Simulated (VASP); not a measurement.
# AlCo (WC type) (P-6m2) in VASP: notebook

AlCo (WC type) is run at these levels: PBE; tasks: single point.

Program: VASP 6.6.1. These are calculated values, not measurements. Logs are shortened: lines on timing, memory, paths and dates and some standing lists are left out, and cuts for length are marked.

## Step 1: The cell of the first run

Symmetry: P-6m2, No. 187, hexagonal system. The conventional cell has a = 2.729 Å, b = 2.729 Å, c = 3.788 Å, α = 90.00°, β = 90.00°, γ = 120.00°. Within 3.3 Å of Co (site symmetry -6m2) lie 6 Al at 2.46 Å and 6 Co at 2.73 Å. Al (site symmetry -6m2) has 6 Co at 2.46 Å and 6 Al at 2.73 Å within 3.3 Å.

## Step 2: Single point, PBE

Input file INCAR:

```
  ALGO = Normal
  EDIFF = 1E-7
  ENCUT = 520
  GGA = PE
  ISIF = 2
  ISMEAR = -1
  LASPH = T
  LCHARG = F
  LREAL = F
  LWAVE = F
  NBANDS = 13
  NELM = 60
  PREC = Accurate
  SIGMA = 0.1
```

Input file KPOINTS:

```
k-points
0
Gamma
  14 14 12
```

Input file POSCAR:

```
AlCo
1.0
    2.7289884087      0.0000000000      0.0000000000
   -1.3644942044      2.3633732886      0.0000000000
    0.0000000000      0.0000000000      3.7883646673
Co Al
1 1
Direct
    0.0000000000      0.0000000000      0.0000000000
    0.3333333333      0.6666666667      0.5000000000
```

Potentials or basis: VASP PAW PBE potentials, release 64 (Co, Al).

On the command line:

```console
$ cat potpaw_PBE.64/Co/POTCAR potpaw_PBE.64/Al/POTCAR > POTCAR
$ mpirun -np 1 vasp_std > vasp.out
```

OUTCAR:

```text
EDIFF = 1E-7
   ENCUT = 520
   GGA = PE
   ISIF = 2
   ISMEAR = -1
   LASPH = T
   LREAL = F
   NELM = 60
   PREC = Accurate

 ion  position               nearest neighbor table
   1  0.000  0.000  0.000-   2 2.46   2 2.46   2 2.46   2 2.46   2 2.46   2 2.46
   2  0.333  0.667  0.500-   1 2.46   1 2.46   1 2.46   1 2.46   1 2.46   1 2.46

  LATTYP: Found a hexagonal cell.
 ALAT       =     2.7289884087
 C/A-ratio  =     1.3881937553

  Lattice vectors:

 A1 = (   2.7289884087,   0.0000000000,   0.0000000000)
 A2 = (  -1.3644942044,   2.3633732886,   0.0000000000)
 A3 = (   0.0000000000,   0.0000000000,   3.7883646673)

Analysis of symmetry for initial positions (statically):
=====================================================================
 Subroutine PRICEL returns:
 Original cell was already a primitive cell.

 Routine SETGRP: Setting up the symmetry group for a
 hexagonal supercell.

 Subroutine GETGRP returns: Found 12 space group operations
 (whereof 12 operations were pure point group operations)
 out of a pool of 24 trial point group operations.

The static configuration has the point symmetry D_3h.

Analysis of symmetry for dynamics (positions and initial velocities):
=====================================================================
 Subroutine PRICEL returns:
 Original cell was already a primitive cell.

 Routine SETGRP: Setting up the symmetry group for a
 hexagonal supercell.

 Subroutine GETGRP returns: Found 12 space group operations
 (whereof 12 operations were pure point group operations)
 out of a pool of 24 trial point group operations.

The dynamic configuration has the point symmetry D_3h.

 Subroutine INISYM returns: Found 12 space group operations
 (whereof 12 operations are pure point group operations),
 and found     1 'primitive' translations

----------------------------------------------------------------------------------------

                                     Primitive cell

  volume of cell :      24.4335

  direct lattice vectors                    reciprocal lattice vectors
     2.728988409  0.000000000  0.000000000     0.366436148  0.211562009  0.000000000
    -1.364494204  2.363373289  0.000000000     0.000000000  0.423124017  0.000000000
     0.000000000  0.000000000  3.788364667     0.000000000  0.000000000  0.263966140

  length of vectors
[... 89 lines left out ...]
   ISYM   =      2    0-nonsym 1-usesym 2-fastsym
   POTIM  = 0.5000    time-step for ionic-motion
   TEBEG  =    0.0;   TEEND  =   0.0 temperature during run
   PSTRESS=    0.0 pullay stress
   NELECT =      12.0000    total number of electrons
   NUPDOWN=      -1.0000    fix difference up-down
   EMIN   =  10.00;   EMAX   =-10.00  energy-range for DOS
   EFERMI =   0.00;   METHOD = LEGACY
   ISMEAR =    -1;   SIGMA  =   0.10  broadening in eV -4-tet -1-fermi 0-gaus
   EFERMI_NEDOS =   21; number of points for ismear=-14 and -15
   IALGO  =     38    algorithm
   IMIX   =      4    mixing-type and parameters
     AMIX     =   0.40;   BMIX     =  1.00
     AMIX_MAG =   1.60;   BMIX_MAG =  1.00
  volume/ion in A,a.u.               =      12.22        82.44
  Fermi-wavevector in a.u.,A,eV,Ry     =   1.291636  2.440837 22.698903  1.668322
  Thomas-Fermi vector in A             =   2.423393
   LORBIT       =      0    0 simple, 1 ext, 2 COOP (PROOUT), +10 PAW based schemes
   GGA     = PE    functional components
   LHFCALC =     F    Hartree Fock is set to
   AEXX    =    0.0000 exact exchange contribution
   IVDW    =     0    specifies the selected vdW correction
   LEPSILON=     F    determine dielectric tensor
   LRPA    =     F    only Hartree local field effects (RPA)
 non-spin polarized calculation
  energy-cutoff  :      520.00
  volume of cell :       24.43
 maximum number of plane-waves:       672
   NGX = 11   NGY = 11   NGZ = 15

 number of electron      11.9999996 magnetization

 Free energy of the ion-electron system (eV)
  ---------------------------------------------------
  ext. energy  EPLUGINS =         0.00000000
  ---------------------------------------------------
  free energy    TOTEN  =       -11.45981721 eV

  energy without entropy =      -11.39635547  energy(sigma->0) =      -11.42808634

 E-fermi :   9.6667     XC(G=0): -12.0002

 val. band max:        9.6658999475   @ k =   0.2857   0.1429   0.2500
 cond. band min:       9.6777303259   @ k =   0.2143   0.2143   0.2500
 fundamental gap:      0.0118303783
 Fermi energy:         9.6666591029

 k-point     1 :       0.0000    0.0000    0.0000
  band No.  band energies     occupation
      1      -1.0119      2.00000
      2       6.5028      2.00000
      3       8.3648      2.00000
      4       8.3648      2.00000
      5       8.6165      1.99995
      6       9.1420      1.98953
      7       9.1420      1.98953
      8      13.5850      0.00000
      9      22.8657      0.00000
     10      22.8657      0.00000
     11      24.6825      0.00000
     12      24.6825      0.00000
     13      26.1722      0.00000
[... 354 lines left out ...]
  band No.  band energies     occupation
      1       5.7341      2.00000
      2       6.3113      2.00000
      3       6.8176      2.00000
      4       7.5082      2.00000
      5       7.9122      2.00000
      6      10.0159      0.05906
      7      11.0302      0.00000
      8      11.4997      0.00000
      9      16.8931      0.00000
     10      18.7834      0.00000
     11      19.1079      0.00000
     12      20.4517      0.00000
     13      20.9294      0.00000

 [... further k-points ...]

------------------------ aborting loop because EDIFF is reached ----------------------------------------

  FORCE on cell =-STRESS in cart. coord.  units (eV):
  Direction    XX          YY          ZZ          XY          YZ          ZX
  --------------------------------------------------------------------------------------
  -------------------------------------------------------------------------------------
  Total        0.0206917      0.0206917     -0.0443925     -0.0000000      0.0000000      0.0000000
  in kB        1.3568165      1.3568165     -2.9109461     -0.0000000      0.0000000      0.0000000
  external PRESSURE =      -0.0657710 kB  Pullay stress =       0.0000000 kB

 VOLUME and BASIS-vectors are now :
 -----------------------------------------------------------------------------
  energy-cutoff  :      520.00
  volume of cell :       24.43
      direct lattice vectors                 reciprocal lattice vectors
     2.728988409  0.000000000  0.000000000     0.366436148  0.211562009  0.000000000
    -1.364494204  2.363373289  0.000000000     0.000000000  0.423124017  0.000000000
     0.000000000  0.000000000  3.788364667     0.000000000  0.000000000  0.263966140

 POSITION                                       TOTAL-FORCE (eV/Angst)
 -----------------------------------------------------------------------------------
      0.00000      0.00000      0.00000        -0.000000      0.000000      0.000000
     -0.00000      1.57558      1.89418         0.000000     -0.000000      0.000000
 -----------------------------------------------------------------------------------
    total drift:                                0.000000     -0.000000      0.000000

  FREE ENERGIE OF THE ION-ELECTRON SYSTEM (eV)
  ---------------------------------------------------
  free  energy   TOTEN  =       -11.4598172113 eV

  energy  without entropy=      -11.3963554723  energy(sigma->0) =      -11.42808634
```

OSZICAR:

```text
N       E                     dE             d eps       ncg     rms          rms(c)
DAV:   1     0.358505117650E+02    0.35851E+02   -0.51683E+03  4429   0.960E+02
DAV:   2    -0.115751813724E+02   -0.47426E+02   -0.43121E+02  4593   0.168E+02
DAV:   3    -0.132130812732E+02   -0.16379E+01   -0.16156E+01  5455   0.362E+01
DAV:   4    -0.132402930915E+02   -0.27212E-01   -0.27202E-01  5335   0.418E+00
DAV:   5    -0.132412174703E+02   -0.92438E-03   -0.92435E-03  5572   0.817E-01    0.123E+01
DAV:   6    -0.168068400506E+02   -0.35656E+01   -0.65105E+01  5291   0.995E+01    0.196E+01
DAV:   7    -0.114979747540E+02    0.53089E+01   -0.33606E+01  5248   0.650E+01    0.186E+00
DAV:   8    -0.114765040642E+02    0.21471E-01   -0.16435E-01  4923   0.319E+00    0.117E+00
DAV:   9    -0.114601792976E+02    0.16325E-01   -0.40986E-02  5564   0.261E+00    0.292E-01
DAV:  10    -0.114599505911E+02    0.22871E-03   -0.25712E-03  6090   0.647E-01    0.150E-01
DAV:  11    -0.114598230173E+02    0.12757E-03   -0.74180E-04  5630   0.264E-01    0.404E-02
DAV:  12    -0.114598180493E+02    0.49680E-05   -0.30641E-05  6773   0.624E-02    0.172E-02
DAV:  13    -0.114598176299E+02    0.41939E-06   -0.49356E-07  5290   0.530E-03    0.102E-02
DAV:  14    -0.114598171861E+02    0.44380E-06   -0.52427E-07  5123   0.441E-03    0.168E-03
DAV:  15    -0.114598172113E+02   -0.25170E-07   -0.26136E-08  2639   0.192E-03
   1 F= -.11459817E+02 E0= -.11428086E+02  d E =-.634617E-01
```

It took 67 s on 1 thread of Intel Xeon 8259CL, shared host; peak memory 0.18 GiB.

What came out:

* Free energy: -11.4598 eV
* Pressure: 0.0 GPa
* Band gap on the k mesh: zero (bands 6 and 7 overlap by 1.56 eV)

Stress tensor (GPa, compression positive):
```
 0.14  0.00  0.00
 0.00  0.14  0.00
 0.00  0.00 -0.29
```

Caveat: the run has no spin polarisation.

## Step 3: Single point, PBE

Input file INCAR:

```
PREC = Accurate
ENCUT = 520
EDIFF = 1E-6
ISMEAR = -1
SIGMA = 0.1
LREAL = F
LASPH = T
NELM = 100
ALGO = Normal
ISIF = 2
LWAVE = F
LCHARG = T
GGA = PE
LELF = T
LVHAR = T
NBANDS = 13
```

Input file KPOINTS:

```
Automatic mesh
0
Gamma
  14 14 12
```

Input file POSCAR:

```
AlCo
1.0
    2.7284237086      0.0000000000      0.0000000000
   -1.3642118543      2.3628842439      0.0000000000
    0.0000000000      0.0000000000      3.7887480628
Co Al
1 1
Direct
    0.0000000000      0.0000000000      0.0000000000
    0.3333333333      0.6666666667      0.5000000000
```

Potentials or basis: VASP PAW PBE potentials, release 64 (Co, Al).

On the command line:

```console
$ cat potpaw_PBE.64/Co/POTCAR potpaw_PBE.64/Al/POTCAR > POTCAR
$ mpirun -np 1 vasp_std > vasp.out
```

OUTCAR:

```text
PREC = Accurate
   ENCUT = 520
   EDIFF = 1E-6
   ISMEAR = -1
   LREAL = F
   LASPH = T
   NELM = 100
   ISIF = 2
   GGA = PE

 ion  position               nearest neighbor table
   1  0.000  0.000  0.000-   2 2.46   2 2.46   2 2.46   2 2.46   2 2.46   2 2.46
   2  0.333  0.667  0.500-   1 2.46   1 2.46   1 2.46   1 2.46   1 2.46   1 2.46

  LATTYP: Found a hexagonal cell.
 ALAT       =     2.7284237086
 C/A-ratio  =     1.3886215879

  Lattice vectors:

 A1 = (   2.7284237086,   0.0000000000,   0.0000000000)
 A2 = (  -1.3642118543,   2.3628842439,   0.0000000000)
 A3 = (   0.0000000000,   0.0000000000,   3.7887480628)

Analysis of symmetry for initial positions (statically):
=====================================================================
 Subroutine PRICEL returns:
 Original cell was already a primitive cell.

 Routine SETGRP: Setting up the symmetry group for a
 hexagonal supercell.

 Subroutine GETGRP returns: Found 12 space group operations
 (whereof 12 operations were pure point group operations)
 out of a pool of 24 trial point group operations.

The static configuration has the point symmetry D_3h.

Analysis of symmetry for dynamics (positions and initial velocities):
=====================================================================
 Subroutine PRICEL returns:
 Original cell was already a primitive cell.

 Routine SETGRP: Setting up the symmetry group for a
 hexagonal supercell.

 Subroutine GETGRP returns: Found 12 space group operations
 (whereof 12 operations were pure point group operations)
 out of a pool of 24 trial point group operations.

The dynamic configuration has the point symmetry D_3h.

 Subroutine INISYM returns: Found 12 space group operations
 (whereof 12 operations are pure point group operations),
 and found     1 'primitive' translations

[... 119 lines left out ...]
   GGA     = PE    functional components
   LHFCALC =     F    Hartree Fock is set to
   AEXX    =    0.0000 exact exchange contribution
   IVDW    =     0    specifies the selected vdW correction
   LEPSILON=     F    determine dielectric tensor
   LRPA    =     F    only Hartree local field effects (RPA)
 non-spin polarized calculation
  energy-cutoff  :      520.00
  volume of cell :       24.43
 maximum number of plane-waves:       672
   NGX = 11   NGY = 11   NGZ = 15

 number of electron      11.9999995 magnetization

 Free energy of the ion-electron system (eV)
  ---------------------------------------------------
  ext. energy  EPLUGINS =         0.00000000
  ---------------------------------------------------
  free energy    TOTEN  =       -11.45980307 eV

  energy without entropy =      -11.39637162  energy(sigma->0) =      -11.42808735

 E-fermi :   9.6707     XC(G=0): -12.0017

 val. band max:        9.6701261589   @ k =   0.2857   0.1429   0.2500
 cond. band min:       9.6819381414   @ k =   0.2143   0.2143   0.2500
 fundamental gap:      0.0118119826
 Fermi energy:         9.6707495440

 k-point     1 :       0.0000    0.0000    0.0000
  band No.  band energies     occupation
      1      -1.0102      2.00000
      2       6.5046      2.00000
      3       8.3683      2.00000
      4       8.3683      2.00000
      5       8.6166      1.99995
      6       9.1462      1.98951
      7       9.1462      1.98951
      8      13.5860      0.00000
      9      22.8757      0.00000
     10      22.8757      0.00000
     11      24.6952      0.00000
     12      24.6952      0.00000
     13      26.1824      0.00000
[... 354 lines left out ...]
  band No.  band energies     occupation
      1       5.7379      2.00000
      2       6.3155      2.00000
      3       6.8211      2.00000
      4       7.5111      2.00000
      5       7.9153      2.00000
      6      10.0199      0.05909
      7      11.0356      0.00000
      8      11.5056      0.00000
      9      16.8963      0.00000
     10      18.7885      0.00000
     11      19.1116      0.00000
     12      20.4552      0.00000
     13      20.9352      0.00000

 [... further k-points ...]

------------------------ aborting loop because EDIFF is reached ----------------------------------------

  FORCE on cell =-STRESS in cart. coord.  units (eV):
  Direction    XX          YY          ZZ          XY          YZ          ZX
  --------------------------------------------------------------------------------------
  -------------------------------------------------------------------------------------
  Total        0.0336128      0.0336128     -0.0358050      0.0000000      0.0000000      0.0000000
  in kB        2.2047829      2.2047829     -2.3485742      0.0000000      0.0000000      0.0000000
  external PRESSURE =       0.6869972 kB  Pullay stress =       0.0000000 kB

 VOLUME and BASIS-vectors are now :
 -----------------------------------------------------------------------------
  energy-cutoff  :      520.00
  volume of cell :       24.43
      direct lattice vectors                 reciprocal lattice vectors
     2.728423709  0.000000000  0.000000000     0.366511989  0.211605795  0.000000000
    -1.364211854  2.362884244  0.000000000     0.000000000  0.423211591  0.000000000
     0.000000000  0.000000000  3.788748063     0.000000000  0.000000000  0.263939429

 POSITION                                       TOTAL-FORCE (eV/Angst)
 -----------------------------------------------------------------------------------
      0.00000      0.00000      0.00000         0.000000     -0.000000      0.000000
     -0.00000      1.57526      1.89437        -0.000000      0.000000      0.000000
 -----------------------------------------------------------------------------------
    total drift:                                0.000000     -0.000000      0.000000

  FREE ENERGIE OF THE ION-ELECTRON SYSTEM (eV)
  ---------------------------------------------------
  free  energy   TOTEN  =       -11.4598030664 eV

  energy  without entropy=      -11.3963716249  energy(sigma->0) =      -11.42808735
```

OSZICAR:

```text
N       E                     dE             d eps       ncg     rms          rms(c)
DAV:   1     0.364858056300E+02    0.36486E+02   -0.51488E+03  4400   0.952E+02
DAV:   2    -0.114992665063E+02   -0.47985E+02   -0.43496E+02  4618   0.169E+02
DAV:   3    -0.132123941877E+02   -0.17131E+01   -0.16855E+01  5447   0.371E+01
DAV:   4    -0.132408486847E+02   -0.28454E-01   -0.28444E-01  5312   0.425E+00
DAV:   5    -0.132418070441E+02   -0.95836E-03   -0.95834E-03  5654   0.825E-01    0.123E+01
DAV:   6    -0.168065353395E+02   -0.35647E+01   -0.65095E+01  5291   0.995E+01    0.196E+01
DAV:   7    -0.114981757304E+02    0.53084E+01   -0.33608E+01  5248   0.650E+01    0.186E+00
DAV:   8    -0.114764828868E+02    0.21693E-01   -0.16281E-01  4893   0.319E+00    0.117E+00
DAV:   9    -0.114601626665E+02    0.16320E-01   -0.40825E-02  5546   0.261E+00    0.292E-01
DAV:  10    -0.114599357814E+02    0.22689E-03   -0.25411E-03  6064   0.643E-01    0.150E-01
DAV:  11    -0.114598084225E+02    0.12736E-03   -0.73694E-04  5689   0.263E-01    0.404E-02
DAV:  12    -0.114598034904E+02    0.49321E-05   -0.30516E-05  6773   0.624E-02    0.171E-02
DAV:  13    -0.114598030664E+02    0.42405E-06   -0.44285E-07  3204   0.528E-03
   1 F= -.11459803E+02 E0= -.11428087E+02  d E =-.634314E-01
```

stdout:

```text
POSCAR found type information on POSCAR CoAl
 POSCAR found :  2 types and       2 ions
 scaLAPACK will be used
 LDA part: xc-table for (Slater+PW92), standard interpolation
 POSCAR, INCAR and KPOINTS ok, starting setup
 FFT: planning ... GRIDC
 FFT: planning ... GRID_SOFT
 FFT: planning ... GRID
 WAVECAR not read
 entering main loop
```

Run time: 55 s. Hardware: 1 thread of Intel Xeon 8259CL, shared host; peak memory 0.18 GiB.

What came out:

| Property | Result |
| --- | --- |
| Free energy | -11.4598 eV |
| Pressure | 0.1 GPa |
| Band gap on the k mesh | zero (bands 6 and 7 overlap by 1.56 eV) |

Levels at points of the mesh, in eV from the Fermi level:
```tsv
k point	band 3	band 4	band 5	band 6	band 7	band 8	band 9	band 10
(0.00, 0.00, 0.00)	-1.30	-1.30	-1.05	-0.52	-0.52	3.92	13.20	13.20
(0.50, 0.00, 0.00)	-2.69	-2.49	-0.87	0.12	1.33	5.15	6.68	7.95
(0.00, 0.00, 0.50)	-1.62	-1.29	-1.29	-0.63	-0.63	10.75	14.50	14.50
(0.50, 0.00, 0.50)	-2.88	-1.11	-1.05	-0.69	0.12	2.30	3.46	10.33
```

Caveat: the run has no spin polarisation. Spin polarisation is off, so any magnetic state and its effect on volume and gap are missing.
